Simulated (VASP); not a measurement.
A run of VASP 6.6.1 is set up as follows.

The input POSCAR:

```
Al2O3
1.0
    5.7686499000      0.0000000000      0.0000000000
   -1.4421624700      2.4978986800      0.0000000000
    0.0000000000      0.0000000000      9.3367544600
Al O
4 6
Direct
    0.0069934566      0.0268837966      0.1493120555
    0.0037631281     -0.0436711068      0.8648735526
    0.5035455732      0.0496012913      0.1394197529
    0.5099825849     -0.0037963910      0.8466801857
    0.1706087025      0.6716669549      0.2199842578
    0.3093873982      0.2840675667      0.0069931153
    0.1663491136      0.6199438802      0.7854771196
    0.6645336538      0.7127983270      0.2085085356
    0.8093342932      0.3284284533     -0.0050498276
    0.6721652689      0.6674914452      0.7836051629
```

File INCAR.step1:

```
PREC = Accurate ; ENCUT = 580
ISMEAR = 1 ; SIGMA = 0.05
LREAL = F ; LASPH = T
NELM = 120 ; NBANDS = 35
GGA = PE ; ALGO = Normal
EDIFF = 1E-5 ; LWAVE = T
LCHARG = F ; GGA_COMPAT = F
```

Contents of INCAR.step2:

```
PREC = Accurate ; ENCUT = 580
EDIFF = 1E-6 ; ISMEAR = 1
SIGMA = 0.05 ; LREAL = F
LASPH = T ; NELM = 120
ALGO = Normal ; ISIF = 2
LWAVE = F ; LCHARG = F
METAGGA = R2SCAN ; LMIXTAU = T
NBANDS = 35 ; ISTART = 1
GGA_COMPAT = F
```

Contents of KPOINTS:

```
regular mesh
0
Gamma
  2 2 1
```

Potentials or basis: VASP PAW PBE potentials, release 64 (Al, O).

Launch:

```bash
$ cat potpaw_PBE.64/Al/POTCAR potpaw_PBE.64/O/POTCAR > POTCAR
$ cp INCAR.step1 INCAR
$ mpirun -np 1 vasp_std > vasp.out
$ cp INCAR.step2 INCAR
$ mpirun -np 1 vasp_std > vasp.out
```

Task: Predict the band gap on the k mesh.

Result: 5.51 eV (least direct gap 5.71 eV).

Task: What does it give for the largest force?

Result: 1.539 eV/Å.

Task: Estimate the pressure.

Result: 0.1 GPa.

Stress tensor (GPa, compression positive):
```
-6.43 -6.76 -0.12
-6.76  2.65  0.19
-0.12  0.19  4.05
```

Caveat: the k points lie up to 1.09 Å⁻¹ apart; the PAW data sets were made with another functional, which shifts forces and pressure a little; an odd mesh through Γ misses points on the zone boundary, where band edges can lie.

Run time: the r2SCAN single point behind this (10 atoms in its input) took 2.2 min (wall time) on one MPI rank of Intel Xeon Platinum 8488C (Sapphire Rapids). The host was shared with other jobs.
